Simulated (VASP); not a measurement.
# SnSe2 in VASP: notebook

The runs below take SnSe2 through relaxation of cell and atoms, single point, with PBE, r2SCAN.

All numbers are computed with VASP 6.6.1; they aren't measurements. Logs are shortened: lines on timing, memory, paths and dates and some standing lists are left out, and cuts for length are marked.

**1. The cell of the first run**

The cell holds a slab with vacuum, 3 atoms: a = 3.447 Å, b = 3.447 Å, c = 18.000 Å, α = 90.00°, β = 90.00°, γ = 120.00°.

**2. Relaxation of cell and atoms, PBE**

Contents of INCAR:

```
PREC = Accurate
ENCUT = 600
EDIFF = 1E-6
ISMEAR = -1
SIGMA = 0.02
LREAL = False
LASPH = True
NELM = 100
ALGO = Normal
ISIF = 3
LWAVE = False
LCHARG = False
LDIPOL = True
IDIPOL = 3
DIPOL = 0.5 0.5 0.500
GGA = PE
IBRION = 2
NSW = 80
EDIFFG = -0.005
```

Contents of KPOINTS:

```
Automatic mesh
0
Gamma
  12 12 1
```

Contents of POSCAR:

```
SnSe2
1.0
    3.4473934100      0.0000000000      0.0000000000
   -1.7236967050      2.9855302699      0.0000000000
    0.0000000000      0.0000000000     18.0000000000
Sn Se
1 2
Direct
    0.3333333333      0.6666666667      0.5000000000
    0.6666666667      0.3333333333      0.5934988589
    0.6666666667      0.3333333333      0.4065011411
```

Potentials or basis: VASP PAW PBE potentials, release 64 (Sn_d, Se).

Command:

```sh
> cat potpaw_PBE.64/Sn_d/POTCAR potpaw_PBE.64/Se/POTCAR > POTCAR
> mpirun -np 1 vasp_std > vasp.out
```

OUTCAR:

```text
PREC = Accurate
   ENCUT = 600
   EDIFF = 1E-6
   ISMEAR = -1
   LREAL = False
   LASPH = True
   NELM = 100
   ISIF = 3
   GGA = PE
   IBRION = 2
   NSW = 80
   EDIFFG = -0.005

 ion  position               nearest neighbor table
   1  0.333  0.667  0.500-   2 2.61   3 2.61   2 2.61   3 2.61   2 2.61   3 2.61
   2  0.667  0.333  0.593-   1 2.61   1 2.61   1 2.61
   3  0.667  0.333  0.407-   1 2.61   1 2.61   1 2.61

  LATTYP: Found a hexagonal cell.
 ALAT       =     3.4473934100
 C/A-ratio  =     5.2213361979

  Lattice vectors:

 A1 = (   3.4473934100,   0.0000000000,   0.0000000000)
 A2 = (  -1.7236967050,   2.9855302699,   0.0000000000)
 A3 = (   0.0000000000,   0.0000000000,  18.0000000000)

Analysis of symmetry for initial positions (statically):
=====================================================================
 Subroutine PRICEL returns:
 Original cell was already a primitive cell.

 Routine SETGRP: Setting up the symmetry group for a
 hexagonal supercell.

 Subroutine GETGRP returns: Found 12 space group operations
 (whereof 12 operations were pure point group operations)
 out of a pool of 24 trial point group operations.

The static configuration has the point symmetry D_3h.

Analysis of symmetry for dynamics (positions and initial velocities):
=====================================================================
 Subroutine PRICEL returns:
 Original cell was already a primitive cell.

 Routine SETGRP: Setting up the symmetry group for a
 hexagonal supercell.

 Subroutine GETGRP returns: Found 12 space group operations
 (whereof 12 operations were pure point group operations)
 out of a pool of 24 trial point group operations.

The dynamic configuration has the point symmetry D_3h.

 Subroutine INISYM returns: Found 12 space group operations
 (whereof 12 operations are pure point group operations),
 and found     1 'primitive' translations

----------------------------------------------------------------------------------------

                                     Primitive cell

  volume of cell :     185.2614

  direct lattice vectors                    reciprocal lattice vectors
     3.447393410  0.000000000  0.000000000     0.290074233  0.167474437  0.000000000
    -1.723696705  2.985530270  0.000000000     0.000000000  0.334948873  0.000000000
     0.000000000  0.000000000 18.000000000     0.000000000  0.000000000  0.055555556

  length of vectors
     3.447393410  3.447393410 18.000000000     0.334948873  0.334948873  0.055555556

  position of ions in fractional coordinates (direct lattice)
     0.333333333  0.666666667  0.500000000
     0.666666667  0.333333333  0.593498859
     0.666666667  0.333333333  0.406501141

  ion indices of the primitive-cell ions
   primitive index   ion index
                 1           1
                 2           2
                 3           3

----------------------------------------------------------------------------------------

 KPOINTS: Automatic mesh

Automatic generation of k-mesh.
 Grid dimensions read from file:
 generate k-points for:   12   12    1

 Generating k-lattice:

  Cartesian coordinates                     Fractional coordinates (reciprocal lattice)
     0.024172853  0.013956203  0.000000000     0.083333333  0.000000000  0.000000000
     0.000000000  0.027912406  0.000000000     0.000000000  0.083333333  0.000000000
     0.000000000  0.000000000  0.055555556     0.000000000  0.000000000  1.000000000

  Length of vectors
     0.027912406  0.027912406  0.055555556

  Shift w.r.t. Gamma in fractional coordinates (k-lattice)
     0.000000000  0.000000000  0.000000000

 Subroutine IBZKPT returns following result:
 ===========================================

 Found     19 irreducible k-points:

 Following reciprocal coordinates:
            Coordinates               Weight
  0.000000  0.000000  0.000000      1.000000
  0.083333  0.000000  0.000000      6.000000
  0.166667  0.000000  0.000000      6.000000
  0.250000  0.000000  0.000000      6.000000
  0.333333  0.000000  0.000000      6.000000
  0.416667  0.000000  0.000000      6.000000
[... 11 lines left out ...]
  0.333333  0.250000  0.000000     12.000000
  0.333333  0.333333  0.000000      2.000000
   k-points           NKPTS =     19   k-points in BZ     NKDIM =     19   number of bands    NBANDS=     17
   number of dos      NEDOS =    301   number of ions     NIONS =      3
   total plane-waves  NPLWV = 112896
   dimension x,y,z NGX =    28 NGY =   28 NGZ =  144
   dimension x,y,z NGXF=    56 NGYF=   56 NGZF=  288
   ions per type =               1   2
   NGX,Y,Z   is equivalent  to a cutoff of  13.50, 13.50, 13.30 a.u.
   NGXF,Y,Z  is equivalent  to a cutoff of  27.01, 27.01, 26.60 a.u.
 SYSTEM =  unknown system
   PREC   = accura    normal or accurate (medium, high low for compatibility)
   ISTART =      0    job   : 0-new  1-cont  2-samecut
   ICHARG =      2    charge: 1-file 2-atom 10-const
   ISPIN  =      1    spin polarized calculation?
   LNONCOLLINEAR =      F non collinear calculations
   LSORBIT =      F    spin-orbit coupling
   LASPH  =      T    aspherical Exc in radial PAW
   ENCUT  =  600.0 eV  44.10 Ry    6.64 a.u.   6.89  6.89 35.95*2*pi/ulx,y,z
   NELM   =    100;   NELMIN=  2; NELMDL= -5     # of ELM steps
   EDIFF  = 0.1E-05   stopping-criterion for ELM
   LREAL  =      F    real-space projection
   EDIFFG = -.5E-02   stopping-criterion for IOM
   NSW    =     80    number of steps for IOM
   IBRION =      2    ionic relax: 0-MD 1-quasi-New 2-CG
   NFREE  =      1    steps in history (QN), initial steepest desc. (CG)
   ISIF   =      3    stress and relaxation
   ISYM   =      2    0-nonsym 1-usesym 2-fastsym
   POTIM  = 0.5000    time-step for ionic-motion
   TEBEG  =    0.0;   TEEND  =   0.0 temperature during run
   PSTRESS=    0.0 pullay stress
   NELECT =      26.0000    total number of electrons
   NUPDOWN=      -1.0000    fix difference up-down
   EMIN   =  10.00;   EMAX   =-10.00  energy-range for DOS
   EFERMI =   0.00;   METHOD = LEGACY
   ISMEAR =    -1;   SIGMA  =   0.02  broadening in eV -4-tet -1-fermi 0-gaus
   EFERMI_NEDOS =   21; number of points for ismear=-14 and -15
   IALGO  =     38    algorithm
   IMIX   =      4    mixing-type and parameters
     AMIX     =   0.40;   BMIX     =  1.00
     AMIX_MAG =   1.60;   BMIX_MAG =  1.00
  volume/ion in A,a.u.               =      61.75       416.74
  Fermi-wavevector in a.u.,A,eV,Ry     =   0.850755  1.607693  9.847672  0.723783
  Thomas-Fermi vector in A             =   1.966781
   LORBIT       =      0    0 simple, 1 ext, 2 COOP (PROOUT), +10 PAW based schemes
   GGA     = PE    functional components
   LHFCALC =     F    Hartree Fock is set to
   AEXX    =    0.0000 exact exchange contribution
   IVDW    =     0    specifies the selected vdW correction
   LEPSILON=     F    determine dielectric tensor
   LRPA    =     F    only Hartree local field effects (RPA)
 conjugate gradient relaxation of ions
 non-spin polarized calculation
  energy-cutoff  :      600.00
  volume of cell :      185.26
 maximum number of plane-waves:      6214
 NGX is ok and might be reduce to    28
   NGX = 13   NGY = 13   NGZ = 71

--------------------------------------- Ionic step        1  -------------------------------------------

 number of electron      26.0000001 magnetization

 Free energy of the ion-electron system (eV)
  ---------------------------------------------------
  ext. energy  EPLUGINS =         0.00000000
  ---------------------------------------------------
  free energy    TOTEN  =       -10.18641691 eV

  energy without entropy =      -10.18332123  energy(sigma->0) =      -10.18486907

------------------------ aborting loop because EDIFF is reached ----------------------------------------

  FORCE on cell =-STRESS in cart. coord.  units (eV):
  Direction    XX          YY          ZZ          XY          YZ          ZX
  --------------------------------------------------------------------------------------
  -------------------------------------------------------------------------------------
  Total        9.1936389      9.1936389      5.8223117      0.0000000      0.0000000      0.0000000
  in kB       79.5084330     79.5084330     50.3525193      0.0000000      0.0000000      0.0000000
  external PRESSURE =      69.7897951 kB  Pullay stress =       0.0000000 kB
[... 213 lines left out ...]
--------------------------------------- Ionic step        7  -------------------------------------------

 number of electron      26.0000005 magnetization

 dipolmoment           0.000000      0.000000      0.000000 electrons x Angstroem

 Free energy of the ion-electron system (eV)
  ---------------------------------------------------
  ext. energy  EPLUGINS =         0.00000000
  ---------------------------------------------------
  free energy    TOTEN  =       -11.07387707 eV

  energy without entropy =      -11.07269461  energy(sigma->0) =      -11.07328584

 E-fermi :  -2.1634     XC(G=0):  -3.8719

 val. band max:       -2.1726142869   @ k =   0.0000   0.0000   0.0000
 cond. band min:      -2.1497153990   @ k =   0.5000   0.0000   0.0000
 fundamental gap:      0.0228988878
 Fermi energy:        -2.1633738953

 k-point     1 :       0.0000    0.0000    0.0000
  band No.  band energies     occupation
      1     -23.9370      2.00000
      2     -23.9370      2.00000
      3     -23.8557      2.00000
      4     -23.8525      2.00000
      5     -23.8525      2.00000
      6     -15.9143      2.00000
[... 9 lines left out ...]
     16       1.9090      0.00000
     17       1.9090      0.00000
[... 345 lines left out ...]
      3     -23.8907      2.00000
      4     -23.8717      2.00000
      5     -23.8257      2.00000
      6     -14.4420      2.00000
[... 9 lines left out ...]
     16       3.4996      0.00000
     17       3.6129      0.00000

------------------------ aborting loop because EDIFF is reached ----------------------------------------

 vacuum level on the upper side and lower side of the slab       (xc-potential included)        -0.006        -0.006

  FORCE on cell =-STRESS in cart. coord.  units (eV):
  Direction    XX          YY          ZZ          XY          YZ          ZX
  --------------------------------------------------------------------------------------
  -------------------------------------------------------------------------------------
  Total        0.0043288      0.0043288      0.0035925      0.0000000      0.0000000      0.0000000
  in kB        0.0304841      0.0304841      0.0252988      0.0000000      0.0000000      0.0000000
  external PRESSURE =       0.0287556 kB  Pullay stress =       0.0000000 kB

 VOLUME and BASIS-vectors are now :
 -----------------------------------------------------------------------------
  energy-cutoff  :      600.00
  volume of cell :      227.51
      direct lattice vectors                 reciprocal lattice vectors
     3.795804185  0.000000000 -0.000000000     0.263448785  0.152102227 -0.000000000
    -1.897902092  3.287262852 -0.000000000    -0.000000000  0.304204454 -0.000000000
     0.000000000  0.000000000 18.233377479     0.000000000  0.000000000  0.054844474
[... 9 lines left out ...]
  FREE ENERGIE OF THE ION-ELECTRON SYSTEM (eV)
  ---------------------------------------------------
  free  energy   TOTEN  =       -11.0738770650 eV

  energy  without entropy=      -11.0726946052  energy(sigma->0) =      -11.07328584

 reached required accuracy - stopping structural energy minimisation

 vacuum level on the upper side and lower side of the slab         3.477         3.477
```

Wall time 9.3 min (1 thread of AMD EPYC 7R13, shared host); peak memory 0.39 GiB.

What came out:

```yaml
Free_energy: -11.0739 eV
Relaxed_cell: a = 3.796 Å, b = 3.796 Å, c = 18.233 Å, α = 90.00°, β = 90.00°, γ = 120.00°
Space_group_after_relaxing_to_0.1_Å: P-6m2 (No. 187)
Energy_gained_by_relaxing: 295.8 meV/atom
Ionic_steps: 7
Band_gap_on_the_k_mesh: 0.02 eV (least direct gap 0.49 eV)
```

Forces on the atoms (eV/Å):
```
Sn   0.000  0.000  0.000
Se   0.000  0.000  0.002
Se   0.000  0.000 -0.002
```

The path:
| step | energy change (eV) | largest force (eV/Å) | pressure (GPa) | volume (Å³) |
| --- | --- | --- | --- | --- |
| 1 | 0.0000 | 1.7307 | 6.98 | 185.26 |
| 2 | -0.3706 | 1.4811 | -2.35 | 266.94 |
| 3 | -0.7945 | 0.6881 | -0.08 | 225.02 |
| 4 | -0.8869 | 0.0711 | -0.10 | 228.47 |
| 5 | -0.8871 | 0.0426 | -0.10 | 228.59 |
| 6 | -0.8874 | 0.0200 | 0.04 | 227.09 |
| 7 | -0.8875 | 0.0021 | 0.00 | 227.51 |

Final structure:
```
Sn Se
1.0
     3.79580    0.00000    0.00000
    -1.89790    3.28726    0.00000
     0.00000    0.00000   18.23338
Sn Se
1 2
Direct
  0.33333 0.66667 0.50000
  0.66667 0.33333 0.59463
  0.66667 0.33333 0.40537
```

Caveat: the volume moved by over 15 % at a fixed basis, so the end points are rough; the relaxation moved the vacuum too, so the length across it says nothing of the material; semilocal functionals underestimate gaps, and a narrow one can read as zero; spin-orbit coupling is left out, which moves the levels of the heavy elements.

**3. Single point, r2SCAN**

This run uses another cell than the first one.

Contents of POSCAR:

```
SnSe2
1.0
    3.7599180831      0.0000000000      0.0000000000
   -1.8799590415      3.2561845761      0.0000000000
    0.0000000000      0.0000000000     30.5319178408
Sn Se
1 2
Direct
    0.3333333333      0.6666666667      0.2947734907
    0.6666666667      0.3333333333      0.3505999524
    0.6666666667      0.3333333333      0.2389470291
```

Contents of INCAR.step1:

```
SYSTEM = SnSe2
  ALGO = Normal
  DIPOL = 0.5 0.5 0.295
  EDIFF = 1E-4
  ENCUT = 520
  GGA = PE
  IDIPOL = 3
  ISMEAR = -1
  LASPH = .True.
  LCHARG = .False.
  LDIPOL = .True.
  LREAL = .False.
  LWAVE = .True.
  NBANDS = 20
  NELM = 80
  PREC = Accurate
  SIGMA = 0.02
```

Contents of INCAR.step2:

```
SYSTEM = SnSe2
  ALGO = Normal
  DIPOL = 0.5 0.5 0.295
  EDIFF = 1E-7
  ENCUT = 520
  IDIPOL = 3
  ISIF = 2
  ISMEAR = -1
  ISTART = 1
  LASPH = .True.
  LCHARG = .False.
  LDIPOL = .True.
  LMIXTAU = .True.
  LREAL = .False.
  LWAVE = .False.
  METAGGA = R2SCAN
  NBANDS = 20
  NELM = 80
  PREC = Accurate
  SIGMA = 0.02
```

Contents of KPOINTS:

```
k-points
0
Gamma
  12 12 1
  0 0 0
```

Potentials or basis: VASP PAW PBE potentials, release 64 (Sn_d, Se).

Command:

```sh
> cat potpaw_PBE.64/Sn_d/POTCAR potpaw_PBE.64/Se/POTCAR > POTCAR
> cp INCAR.step1 INCAR
> mpirun -np 1 vasp_std > vasp.out
> cp INCAR.step2 INCAR
> mpirun -np 1 vasp_std > vasp.out
```

OUTCAR:

```text
SYSTEM = SnSe2
   EDIFF = 1E-7
   ENCUT = 520
   ISIF = 2
   ISMEAR = -1
   ISTART = 1
   LASPH = .True.
   LREAL = .False.
   METAGGA = R2SCAN
   NELM = 80
   PREC = Accurate

 ion  position               nearest neighbor table
   1  0.333  0.667  0.295-   3 2.76   3 2.76   3 2.76   2 2.76   2 2.76   2 2.76
   2  0.667  0.333  0.351-   1 2.76   1 2.76   1 2.76
   3  0.667  0.333  0.239-   1 2.76   1 2.76   1 2.76

  LATTYP: Found a hexagonal cell.
 ALAT       =     3.7599180831
 C/A-ratio  =     8.1203678288
[... 632 lines left out ...]
  Direction    XX          YY          ZZ          XY          YZ          ZX
  --------------------------------------------------------------------------------------
  -------------------------------------------------------------------------------------
  Total        0.0195539      0.0195539      0.0287108      0.0000000     -0.0000000     -0.0000000
  in kB        0.0838113      0.0838113      0.1230592      0.0000000     -0.0000000     -0.0000000
  external PRESSURE =       0.0968939 kB  Pullay stress =       0.0000000 kB

 VOLUME and BASIS-vectors are now :
 -----------------------------------------------------------------------------
  energy-cutoff  :      520.00
  volume of cell :      373.80
      direct lattice vectors                 reciprocal lattice vectors
     3.759918083  0.000000000  0.000000000     0.265963241  0.153553949  0.000000000
    -1.879959042  3.256184576  0.000000000     0.000000000  0.307107898  0.000000000
     0.000000000  0.000000000 30.531917841     0.000000000  0.000000000  0.032752610

 POSITION                                       TOTAL-FORCE (eV/Angst)
 -----------------------------------------------------------------------------------
     -0.00000      2.17079      9.00000        -0.000000      0.000000      0.000000
      1.87996      1.08539     10.70449         0.000000      0.000000      0.013214
      1.87996      1.08539      7.29551         0.000000     -0.000000     -0.013214
 -----------------------------------------------------------------------------------
    total drift:                                0.000006     -0.000003      0.000001

  FREE ENERGIE OF THE ION-ELECTRON SYSTEM (eV)
  ---------------------------------------------------
  free  energy   TOTEN  =       -53.7011196056 eV

  energy  without entropy=      -53.7011119704  energy(sigma->0) =      -53.70111579

 vacuum level on the upper side and lower side of the slab         2.120         2.121
```

OUTCAR.step1:

```text
SYSTEM = SnSe2
   EDIFF = 1E-4
   ENCUT = 520
   GGA = PE
   ISMEAR = -1
   LASPH = .True.
   LREAL = .False.
   NELM = 80
[... 661 lines left out ...]
      1.87996      1.08539     10.70449        -0.000000      0.000000      0.309646
      1.87996      1.08539      7.29551        -0.000000      0.000000     -0.309646
 -----------------------------------------------------------------------------------
    total drift:                                0.000000     -0.000000     -0.000032

  FREE ENERGIE OF THE ION-ELECTRON SYSTEM (eV)
  ---------------------------------------------------
  free  energy   TOTEN  =       -11.0612980226 eV

  energy  without entropy=      -11.0604580556  energy(sigma->0) =      -11.06087804

 vacuum level on the upper side and lower side of the slab         1.946         2.013
```

OSZICAR.step1:

```text
N       E                     dE             d eps       ncg     rms          rms(c)
DAV:   1     0.174570976464E+03    0.17457E+03   -0.10393E+04   912   0.968E+02
DAV:   2     0.104479546641E+02   -0.16412E+03   -0.15997E+03  1000   0.207E+02
DAV:   3    -0.108115272498E+02   -0.21259E+02   -0.21135E+02   988   0.841E+01
DAV:   4    -0.114228422645E+02   -0.61132E+00   -0.61042E+00   976   0.173E+01
DAV:   5    -0.114365650526E+02   -0.13723E-01   -0.13722E-01  1076   0.277E+00    0.474E+00
DAV:   6    -0.110882470493E+02    0.34832E+00   -0.79367E-01  1096   0.822E+00    0.307E+00
DAV:   7    -0.110643857724E+02    0.23861E-01   -0.26864E-01   868   0.297E+00    0.598E-01
DAV:   8    -0.110608747195E+02    0.35111E-02   -0.29851E-02   912   0.156E+00    0.316E-01
DAV:   9    -0.110612576380E+02   -0.38292E-03   -0.27176E-03   836   0.347E-01    0.754E-02
DAV:  10    -0.110612980226E+02   -0.40385E-04   -0.14740E-04   756   0.969E-02
   1 F= -.11061298E+02 E0= -.11060878E+02  d E =-.839967E-03
```

It took 17 min on 1 thread of AMD EPYC 7R13, shared host; peak memory 0.57 GiB.

What came out:

```yaml
Free_energy: -53.7011 eV
Largest_force: 0.013 eV/Å
Band_gap_on_the_k_mesh: 0.30 eV (least direct gap 0.81 eV)
```

Forces in eV/Å, atoms in the order of the input:
```
Sn   0.000  0.000  0.000
Se   0.000  0.000  0.013
Se   0.000  0.000 -0.013
```

Levels at points of the mesh, in eV from the valence-band top:
```tsv
k point	band 11	band 12	band 13	band 14	band 15	band 16
(0.00, 0.00, 0.00)	-0.89	0.00	0.00	0.88	4.26	4.49
(0.50, 0.00, 0.00)	-2.45	-0.75	-0.51	0.30	2.67	4.45
```

Caveat: semilocal functionals underestimate gaps, and a narrow one can read as zero; the PAW data sets were made with another functional, which shifts forces and pressure a little; spin-orbit coupling is left out, which moves the levels of the heavy elements.
